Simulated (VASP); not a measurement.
ZrTaN, 6 atoms in the cell. It takes space group P4/nmm (No. 129, tetragonal). Conventional cell: a = 3.070 Å, b = 3.070 Å, c = 7.803 Å, α = 90.00°, β = 90.00°, γ = 90.00°. Within 2.9 Å of Zr (site symmetry 4mm) lie 5 N at 2.19 to 2.25 Å and 4 Ta at 2.86 Å. Ta (site symmetry 4mm) has 1 N at 2.18 Å and 4 Ta at 2.65 Å and 4 Zr at 2.86 Å within 2.9 Å. N (site symmetry 4mm) has 1 Ta at 2.18 Å and 5 Zr at 2.19 to 2.25 Å and 8 N at 2.90 to 3.07 Å within 3.1 Å. The cell was generated, and may not be a known phase.

| Property | Result |
| --- | --- |
| Program | VASP 6.6.1 |
| Task | single point |
| Functional | PBE |
| Potentials or basis | VASP PAW PBE potentials, release 64 (Zr_sv, Ta_pv, N) |
| Cutoff | 600 eV |
| k mesh | 6 × 6 × 2 |
| Occupations | gaussian, width 0.1 eV |
| Spin | collinear spin |
| Starting moments | [0.0, 0.0, 1.0, 1.0, 0.0, 0.0] μB |
| Dipole correction | no |
| Further INCAR settings | ALGO = Normal; EDIFF = 1e-06; NBANDS = 41 |

Potentials or basis: VASP PAW PBE potentials, release 64 (Zr_sv, Ta_pv, N).

The run is started by

```console
$ cat potpaw_PBE.64/Zr_sv/POTCAR potpaw_PBE.64/Ta_pv/POTCAR potpaw_PBE.64/N/POTCAR > POTCAR
$ mpirun -np 1 vasp_std > vasp.out
```

Hardware: 1 thread of AMD EPYC 9755 128-Core Processor, on a shared host.

Question: How long does it take, and how much memory?

Answer: Wall time 4.2 min on 1 thread of AMD EPYC 9755 128-Core Processor, with other jobs on the host, peak memory 0.28 GiB. Counts: scf iterations 15, k points 20.
